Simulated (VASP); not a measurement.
Runs of VASP 6.6.1 on ZnF2. The structure is that of space group Fm-3m (No. 225), or close to it. The cells are those of the table. 

| cell | gap on the mesh (eV) | pressure (GPa) |
| --- | --- | --- |
| a = 3.441 Å, angles 60.0°, 3 atoms | 3.86 | 20.3 |
| a = 3.316 Å, angles 60.0°, 3 atoms | (a) | 49.1 |
| a = 3.500 Å, angles 60.0°, 3 atoms | (b) | 10.8 |
| a = 3.569 Å, angles 60.0°, 3 atoms | 3.34 | 2.5 |
| a = 3.249 Å, angles 60.0°, 3 atoms | 4.79 | 70.8 |
| a = 3.379 Å, angles 60.0°, 3 atoms | 4.14 | 32.7 |

Alike in all rows: task single point; level PBE; potentials or basis VASP PAW PBE potentials, release 64 (Zn, F); no spin polarisation; k mesh 8 × 8 × 8; cutoff (eV) 600; smearing gaussian 0.01 eV.

**Question.** Fill in the values left out.

**Answer.** (a) 4.45; (b) 3.61.

Caveats: the cell stands under pressure (at least some runs).

A k mesh can miss the band edges.

Time and hardware: 6 timed runs behind this (PBE single point; inputs of 3 atoms) took 24 to 39 s of wall time each (median 26 s), on one MPI rank of Intel Xeon Platinum 8259CL (Skylake/Cascade Lake). Launch command: `mpirun -np 1 vasp_std > vasp.out`. The hosts were shared with other jobs.
